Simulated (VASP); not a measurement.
Set up this calculation in VASP 6.6.1, as the native input.

```
Task                   : single point
Functional             : PBE
Potentials or basis    : VASP PAW PBE potentials, release 64 (Mg, O)
Cutoff                 : 520 eV
k mesh                 : 1 × 1 × 1
Occupations            : fermi-dirac, width 0.01 eV
Spin                   : no spin polarisation
Dipole correction      : no
Further INCAR settings : LREAL = Auto; ALGO = Normal; EDIFF = 1e-06; NBANDS = 89
```

The structure of Mg16O17 (a cell with a defect) lies in POSCAR:

```
Mg16O17
1.0
   -4.2543812300      4.2543812300      4.2543812300
    4.2543812300     -4.2543812300      4.2543812300
    4.2543812300      4.2543812300     -4.2543812300
Mg O
16 17
Direct
   -0.0094550437      0.0146346531      0.0151285613
   -0.0080214906      0.2496821751      0.7502074596
   -0.0064635084      0.4847594670      0.4852254094
   -0.0079483640      0.7496740754      0.2501764942
    0.2584609907      0.0146042654      0.7502115966
    0.2417537405      0.2489083294      0.4999433839
    0.2416518004      0.4992733888      0.2493331052
    0.2584984308      0.7497157519      0.0151893318
    0.4919989719     -0.0000301491      0.4996834658
    0.4920639491      0.2496758146      0.2502131897
    0.4920469730      0.4992308840      0.0005410868
    0.4920426027      0.7496445836      0.7502005891
    0.7425721822      0.0001684429      0.2510733283
    0.7424612649      0.2504532329      0.0006591609
    0.7256408718      0.4849624831      0.7502028561
    0.7256046218      0.7496849227      0.4852084704
   -0.0079420735     -0.0016228424      0.5014962391
   -0.0080210936      0.2496465108      0.2501234012
   -0.0078945872      0.5010355355     -0.0011196717
    0.0892850777      0.7496094902      0.7502168014
    0.2407589598     -0.0016553082      0.2475709327
    0.2407456004      0.2470692553     -0.0010940208
    0.2484246601      0.4904111547      0.7502081967
    0.2484013068      0.7496567060      0.4908346324
    0.5077560251      0.0090364652      0.0095464933
    0.4919607182      0.2498147481      0.7501923244
    0.4763227380      0.4904052474      0.4909924120
    0.4920730366      0.7497134538      0.2502560886
    0.7355267305      0.0089421624      0.7501873467
    0.7434328437      0.2523603337      0.5015183576
    0.7433462288      0.5009861086      0.2528008967
    0.7355744005      0.7496688891      0.0094375124
    0.8950088799      0.7497866101      0.7501814355
```

One way to write it, as run:

INCAR

```
PREC = Accurate
ENCUT = 520
EDIFF = 1E-6
ISMEAR = -1
SIGMA = 0.01
LREAL = Auto
LASPH = T
NELM = 120
ALGO = Normal
ISIF = 2
LWAVE = F
LCHARG = F
GGA = PE
NBANDS = 89
GGA_COMPAT = F
```

KPOINTS

```
regular mesh
0
Gamma
  1 1 1
```

Potentials or basis: VASP PAW PBE potentials, release 64 (Mg, O).

Command:

```bash
$ cat potpaw_PBE.64/Mg/POTCAR potpaw_PBE.64/O/POTCAR > POTCAR
$ mpirun -np 1 vasp_gam > vasp.out
```

Results of the run:

```
Pressure               : 6.0 GPa
Largest force          : 0.261 eV/Å
Band gap on the k mesh : 4.45 eV
```

Caveat: the k points lie up to 1.04 Å⁻¹ apart.

Run time: 77 s on 1 thread of Intel Xeon 8481C (shared host), peak memory 0.39 GiB.
